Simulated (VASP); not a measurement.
# Si216C (a cell with a defect) in VASP: single point with PBEsol

Aim: the single point of Si216C (a cell with a defect) with PBEsol.

Program: VASP 6.6.1. These are calculated values, not measurements. Logs are shortened: lines on timing, memory, paths and dates and some standing lists are left out, and cuts for length are marked.

## (1) The cell of the first run

The cell holds a defect, 217 atoms: a = 16.298 Å, b = 16.298 Å, c = 16.298 Å, α = 90.00°, β = 90.00°, γ = 90.00°.

## (2) Single point, PBEsol

INCAR

```
SYSTEM = Si216C
PREC     = Accurate       ! precision mode
ENCUT    = 520            ! plane-wave cutoff, eV
EDIFF    = 1E-6           ! SCF threshold, eV
ISMEAR   = -1             ! smearing method
SIGMA    = 0.05           ! smearing width, eV
LREAL    = Auto         
LASPH    = .TRUE.         ! aspherical terms in the spheres
NELM     = 60             ! most SCF steps
ALGO     = Normal         ! electronic algorithm
ISIF     = 2              ! what is computed and relaxed
LWAVE    = .FALSE.        ! write WAVECAR
LCHARG   = .TRUE.         ! write CHGCAR
GGA      = PS             ! functional
LELF     = .TRUE.         ! ELF
LVHAR    = .TRUE.       
NBANDS   = 548            ! bands
ISYM     = 0            
NCORE    = 2
```

KPOINTS

```
Automatic mesh
0
Gamma
  1 1 1
  0.25 0.25 0.25
```

POSCAR

```
Si216C
1.0
   16.2983690000      0.0000000000      0.0000000000
    0.0000000000     16.2983690000      0.0000000000
    0.0000000000      0.0000000000     16.2983690000
Si C
216 1
Direct
    0.9996840000      0.9997300000      0.9991790000
    0.9961540000      0.9961960000      0.3321370000
    0.0003350000      0.0003950000      0.6659670000
    0.9994650000      0.3329960000      0.9980900000
    0.9996560000      0.3332110000      0.3324500000
    0.0010190000      0.3336300000      0.6660700000
[... 209 lines left out ...]
    0.7502300000      0.9172350000      0.9167770000
    0.4386550000      0.4387000000      0.4411130000
```

Potentials or basis: VASP PAW PBE potentials, release 64 (Si, C).

Command:

```bash
cat potpaw_PBE.64/Si/POTCAR potpaw_PBE.64/C/POTCAR > POTCAR
mpirun -np 8 vasp_std > vasp.out
```

OUTCAR:

```text
SYSTEM = Si216C
   PREC = Accurate
   ENCUT = 520
   EDIFF = 1E-6
   ISMEAR = -1
   LREAL = Auto
   LASPH = .TRUE.
   NELM = 60
   ISIF = 2
   GGA = PS
   ISYM = 0

 ion  position               nearest neighbor table
   1  1.000  1.000  0.999-  28 2.35 198 2.35 156 2.35 106 2.35
   2  0.996  0.996  0.332-  29 2.33 107 2.34 154 2.35 196 2.35
   3  0.000  0.000  0.666-  30 2.35 197 2.35 155 2.35 108 2.35
   4  0.999  0.333  0.998- 159 2.34  31 2.35 100 2.35 192 2.35
   5  1.000  0.333  0.332- 157 2.35 101 2.35 190 2.35  32 2.35
   6  0.001  0.334  0.666- 158 2.35 191 2.35  33 2.35 102 2.35
[... 32 lines left out ...]
  39  0.417  0.087  0.747- 174 2.35  12 2.35 120 2.37  66 2.38
  40  0.416  0.416  0.084- 175 2.35 121 2.35  67 2.35  13 2.35
  41  0.357  0.357  0.447- 217 1.89  14 2.30 122 2.55 176 2.55 200 2.73 140 2.74  83 2.80
  42  0.417  0.417  0.750- 177 2.35 123 2.35  69 2.35  15 2.36
  43  0.417  0.748  0.086- 178 2.35  16 2.35  70 2.37 124 2.38
  44  0.417  0.750  0.417- 179 2.35  71 2.35 125 2.36  17 2.36
  45  0.418  0.752  0.751- 180 2.34  18 2.35  72 2.35 126 2.35
  46  0.749  0.083  0.083-  19 2.35 127 2.35 181 2.35  73 2.35
  47  0.748  0.086  0.417-  74 2.35  20 2.35 128 2.37 182 2.38
[... 33 lines left out ...]
  81  0.834  0.834  0.666- 108 2.35  54 2.35 161 2.36 215 2.36
  82  0.250  0.250  0.082-  55 2.35 172 2.35 112 2.35  13 2.35
  83  0.238  0.238  0.410-  56 2.30  14 2.34 173 2.37 113 2.37  41 2.80
  84  0.251  0.251  0.748- 174 2.35 114 2.35  57 2.36  15 2.36
  85  0.251  0.583  0.084- 115 2.35  16 2.35 175 2.36  58 2.36
  86  0.258  0.580  0.417-  17 2.34  59 2.37 116 2.38 176 2.40
  87  0.250  0.582  0.749-  18 2.35 177 2.35 117 2.35  60 2.36
  88  0.250  0.916  0.081-  61 2.35 109 2.35  10 2.35 178 2.35
  89  0.250  0.917  0.416-  11 2.35 110 2.35 179 2.35  62 2.35
[... 30 lines left out ...]
 120  0.500  0.002  0.832-  99 2.35 147 2.35 207 2.37  39 2.37
 121  0.499  0.334  0.168- 199 2.35  40 2.35  91 2.36 148 2.36
 122  0.505  0.356  0.498- 217 1.96 149 2.32  92 2.40 200 2.44  41 2.55
 123  0.500  0.334  0.833-  42 2.35  93 2.35 201 2.35 150 2.36
 124  0.499  0.663  0.171-  94 2.35 151 2.36  43 2.38 202 2.39
 125  0.503  0.670  0.501- 152 2.34 203 2.34  95 2.35  44 2.36
 126  0.501  0.668  0.835-  96 2.35 153 2.35  45 2.35 204 2.35
 127  0.832  1.000  0.166- 154 2.35  46 2.35 214 2.35 106 2.35
 128  0.833  0.002  0.499- 215 2.35 155 2.35 107 2.37  47 2.37
[... 9 lines left out ...]
 138  0.250  0.084  0.915- 111 2.35  10 2.35  55 2.35 174 2.36
 139  0.246  0.417  0.246-  14 2.32 112 2.34  59 2.34 175 2.35
 140  0.260  0.416  0.571-  15 2.35 113 2.38 176 2.43  60 2.44  41 2.74
 141  0.250  0.417  0.916-  13 2.35  58 2.35 177 2.35 114 2.35
 142  0.250  0.751  0.249- 178 2.35  17 2.35  62 2.35 115 2.35
 143  0.251  0.750  0.583-  18 2.35 179 2.35  63 2.35 116 2.35
 144  0.251  0.749  0.916-  61 2.35 180 2.35  16 2.35 117 2.36
 145  0.583  0.085  0.251-  20 2.35 181 2.35  65 2.36 118 2.36
 146  0.583  0.085  0.583-  66 2.34 182 2.35 119 2.35  21 2.36
[... 27 lines left out ...]
 174  0.334  0.168  0.832-  39 2.35  84 2.35 201 2.35 138 2.36
 175  0.334  0.499  0.168- 139 2.35  40 2.35  85 2.36 202 2.36
 176  0.355  0.505  0.498- 217 1.97 203 2.32  86 2.40 140 2.43  41 2.55
 177  0.334  0.500  0.833-  42 2.35  87 2.35 141 2.35 204 2.36
 178  0.334  0.834  0.166- 142 2.35  43 2.35  88 2.35 205 2.35
 179  0.334  0.834  0.500-  44 2.35 143 2.35  89 2.35 206 2.35
 180  0.333  0.834  0.834-  45 2.34 207 2.35  90 2.35 144 2.35
 181  0.666  0.167  0.167-  91 2.35 145 2.35 208 2.35  46 2.35
 182  0.663  0.171  0.500- 146 2.35 209 2.35  47 2.38  92 2.38
[... 15 lines left out ...]
 198  0.084  0.917  0.916- 171 2.35   1 2.35  61 2.35 111 2.35
 199  0.417  0.246  0.246-  14 2.32 172 2.34  65 2.34 121 2.35
 200  0.416  0.260  0.571-  15 2.35 173 2.38 122 2.44  66 2.45  41 2.73
 201  0.417  0.250  0.916-  13 2.35  64 2.35 123 2.35 174 2.35
 202  0.417  0.578  0.257-  17 2.34 175 2.36 124 2.39  68 2.40
 203  0.423  0.590  0.590- 176 2.32  18 2.34 125 2.34  69 2.34
 204  0.417  0.583  0.917-  16 2.35  67 2.35 126 2.35 177 2.36
 205  0.417  0.917  0.250-  11 2.35 118 2.35  71 2.35 178 2.35
 206  0.417  0.918  0.583-  12 2.35 119 2.35  72 2.35 179 2.35
[... 9 lines left out ...]
 216  0.750  0.917  0.917- 189 2.35  19 2.35 129 2.35  79 2.35
 217  0.439  0.439  0.441-  41 1.89  68 1.93 122 1.96 176 1.97

IMPORTANT INFORMATION: All symmetrisations will be switched off!
NOSYMM: (Re-)initialisation of all symmetry stuff for point group C_1.

----------------------------------------------------------------------------------------

                                     Primitive cell

  volume of cell :    4329.4471

  direct lattice vectors                    reciprocal lattice vectors
    16.298369000  0.000000000  0.000000000     0.061355833  0.000000000  0.000000000
     0.000000000 16.298369000  0.000000000     0.000000000  0.061355833  0.000000000
     0.000000000  0.000000000 16.298369000     0.000000000  0.000000000  0.061355833

  length of vectors
    16.298369000 16.298369000 16.298369000     0.061355833  0.061355833  0.061355833

  position of ions in fractional coordinates (direct lattice)
     0.999684000  0.999730000  0.999179000
     0.996154000  0.996196000  0.332137000
     0.000335000  0.000395000  0.665967000
     0.999465000  0.332996000  0.998090000
     0.999656000  0.333211000  0.332450000
     0.001019000  0.333630000  0.666070000
[... 173 lines left out ...]
     0.333486000  0.833888000  0.833554000
     0.666489000  0.167201000  0.166552000
   k-points           NKPTS =      4   k-points in BZ     NKDIM =      4   number of bands    NBANDS=    548
   number of dos      NEDOS =    301   number of ions     NIONS =    217
   total plane-waves  NPLWV = ******
   dimension x,y,z NGX =   126 NGY =  126 NGZ =  126
   dimension x,y,z NGXF=   252 NGYF=  252 NGZF=  252
   ions per type =             216   1
   NGX,Y,Z   is equivalent  to a cutoff of  12.85, 12.85, 12.85 a.u.
   NGXF,Y,Z  is equivalent  to a cutoff of  25.70, 25.70, 25.70 a.u.
 SYSTEM =  Si216C
   PREC   = accura    normal or accurate (medium, high low for compatibility)
   ISTART =      0    job   : 0-new  1-cont  2-samecut
   ICHARG =      2    charge: 1-file 2-atom 10-const
   ISPIN  =      1    spin polarized calculation?
   LNONCOLLINEAR =      F non collinear calculations
   LSORBIT =      F    spin-orbit coupling
   LASPH  =      T    aspherical Exc in radial PAW
   ENCUT  =  520.0 eV  38.22 Ry    6.18 a.u.  30.30 30.30 30.30*2*pi/ulx,y,z
   NELM   =     60;   NELMIN=  2; NELMDL= -5     # of ELM steps
   EDIFF  = 0.1E-05   stopping-criterion for ELM
   LREAL  =      T    real-space projection
   EDIFFG = 0.1E-04   stopping-criterion for IOM
   NSW    =      0    number of steps for IOM
   IBRION =     -1    ionic relax: 0-MD 1-quasi-New 2-CG
   NFREE  =      0    steps in history (QN), initial steepest desc. (CG)
   ISIF   =      2    stress and relaxation
   ISYM   =      0    0-nonsym 1-usesym 2-fastsym
   POTIM  = 0.5000    time-step for ionic-motion
   TEBEG  =    0.0;   TEEND  =   0.0 temperature during run
   PSTRESS=    0.0 pullay stress
   NELECT =     868.0000    total number of electrons
   NUPDOWN=      -1.0000    fix difference up-down
   EMIN   =  10.00;   EMAX   =-10.00  energy-range for DOS
   EFERMI =   0.00;   METHOD = LEGACY
   ISMEAR =    -1;   SIGMA  =   0.05  broadening in eV -4-tet -1-fermi 0-gaus
   EFERMI_NEDOS =   21; number of points for ismear=-14 and -15
   IALGO  =     38    algorithm
   IMIX   =      4    mixing-type and parameters
     AMIX     =   0.40;   BMIX     =  1.00
     AMIX_MAG =   1.60;   BMIX_MAG =  1.00
  volume/ion in A,a.u.               =      19.95       134.64
  Fermi-wavevector in a.u.,A,eV,Ry     =   0.958158  1.810657 12.491064  0.918067
  Thomas-Fermi vector in A             =   2.087241
   LORBIT       =      0    0 simple, 1 ext, 2 COOP (PROOUT), +10 PAW based schemes
   GGA     = PS    functional components
   LHFCALC =     F    Hartree Fock is set to
   AEXX    =    0.0000 exact exchange contribution
   IVDW    =     0    specifies the selected vdW correction
   LEPSILON=     F    determine dielectric tensor
   LRPA    =     F    only Hartree local field effects (RPA)
 non-spin polarized calculation
  energy-cutoff  :      520.00
  volume of cell :     4329.45
 maximum number of plane-waves:    116573
 NGX is ok and might be reduce to   126

 number of electron     867.9999957 magnetization

 Free energy of the ion-electron system (eV)
  ---------------------------------------------------
  ext. energy  EPLUGINS =         0.00000000
  ---------------------------------------------------
  free energy    TOTEN  =     -1247.47948712 eV

  energy without entropy =    -1247.47135317  energy(sigma->0) =    -1247.47542015

 E-fermi :   5.9785     XC(G=0):  -9.5621

 val. band max:        5.7191440499   @ k =  -0.2500  -0.2500   0.2500
 cond. band min:       6.2221643872   @ k =  -0.2500  -0.2500   0.2500
 fundamental gap:      0.5030203373
 Fermi energy:         5.9785027873

 k-point     1 :       0.2500    0.2500    0.2500
  band No.  band energies     occupation
      1      -7.7900      2.00000
      2      -6.0732      2.00000
      3      -5.8518      2.00000
      4      -5.8465      2.00000
      5      -5.8109      2.00000
      6      -5.6279      2.00000
[... 438 lines left out ...]
    445       6.9078      0.00000
    446       6.9244      0.00000

 k-point     2 :      -0.2500    0.2500    0.2500
  band No.  band energies     occupation
      1      -7.7900      2.00000
      2      -6.0700      2.00000
      3      -5.8778      2.00000
      4      -5.8461      2.00000
      5      -5.7911      2.00000
      6      -5.6376      2.00000
[... 438 lines left out ...]
    445       6.9235      0.00000
    446       6.9661      0.00000

 k-point     3 :      -0.2500   -0.2500    0.2500
  band No.  band energies     occupation
      1      -7.7900      2.00000
      2      -6.0723      2.00000
      3      -5.8687      2.00000
      4      -5.8464      2.00000
      5      -5.7912      2.00000
      6      -5.6311      2.00000
[... 438 lines left out ...]
    445       6.9215      0.00000
    446       6.9683      0.00000

 k-point     4 :       0.2500   -0.2500    0.2500
  band No.  band energies     occupation
      1      -7.7900      2.00000
      2      -6.0700      2.00000
      3      -5.8777      2.00000
      4      -5.8463      2.00000
      5      -5.7910      2.00000
      6      -5.6375      2.00000
[... 438 lines left out ...]
    445       6.9235      0.00000
    446       6.9665      0.00000
 [bands above 446 left out]

------------------------ aborting loop because EDIFF is reached ----------------------------------------

  FORCE on cell =-STRESS in cart. coord.  units (eV):
  Direction    XX          YY          ZZ          XY          YZ          ZX
  --------------------------------------------------------------------------------------
  -------------------------------------------------------------------------------------
  Total        1.9002912      1.9224788     -0.8215917      7.2013891      6.8278377      6.6883336
  in kB        0.7032315      0.7114423     -0.3040424      2.6649829      2.5267445      2.4751189
  external PRESSURE =       0.3702105 kB  Pullay stress =       0.0000000 kB

 VOLUME and BASIS-vectors are now :
 -----------------------------------------------------------------------------
  energy-cutoff  :      520.00
  volume of cell :     4329.45
      direct lattice vectors                 reciprocal lattice vectors
    16.298369000  0.000000000  0.000000000     0.061355833  0.000000000  0.000000000
     0.000000000 16.298369000  0.000000000     0.000000000  0.061355833  0.000000000
     0.000000000  0.000000000 16.298369000     0.000000000  0.000000000  0.061355833

 POSITION                                       TOTAL-FORCE (eV/Angst)
 -----------------------------------------------------------------------------------
     16.29322     16.29397     16.28499         0.008906      0.009279      0.008622
     16.23569     16.23637      5.41329         0.008259      0.008453      0.001459
      0.00546      0.00644     10.85418         0.007635      0.007322      0.009292
     16.28965      5.42729     16.26724         0.004320      0.016643      0.008996
     16.29276      5.43080      5.41839         0.006772      0.012526      0.005711
      0.01661      5.43762     10.85585         0.004427      0.013761      0.012136
[... 209 lines left out ...]
     12.22753     14.94943     14.94197        -0.008063     -0.005655     -0.007652
      7.14936      7.15009      7.18942         0.008215      0.009805     -0.060845
 -----------------------------------------------------------------------------------
    total drift:                                0.016165      0.012310     -0.013557

  FREE ENERGIE OF THE ION-ELECTRON SYSTEM (eV)
  ---------------------------------------------------
  free  energy   TOTEN  =     -1247.4794871202 eV

  energy  without entropy=    -1247.4713531743  energy(sigma->0) =    -1247.47542015
```

Wall time 85 min (8 MPI ranks of Intel Xeon Platinum 8488C (Sapphire Rapids), shared host); peak memory 1.2 GiB.

Results:

| Quantity | Value |
| --- | --- |
| Free energy | -1247.4795 eV |
| Pressure | 0.0 GPa |
| Largest force | 0.062 eV/Å |
| Band gap on the k mesh | 0.50 eV |

Levels at points of the mesh, in eV from the valence-band top:
| k point | band 430 | band 431 | band 432 | band 433 | band 434 | band 435 | band 436 | band 437 | band 438 | band 439 |
| --- | --- | --- | --- | --- | --- | --- | --- | --- | --- | --- |
| (0.25, 0.25, 0.25) | -0.31 | -0.26 | -0.13 | -0.09 | -0.03 | 0.52 | 0.70 | 0.75 | 0.80 | 0.86 |

Caveat: the PAW data sets were made with another functional, which shifts forces and pressure a little.
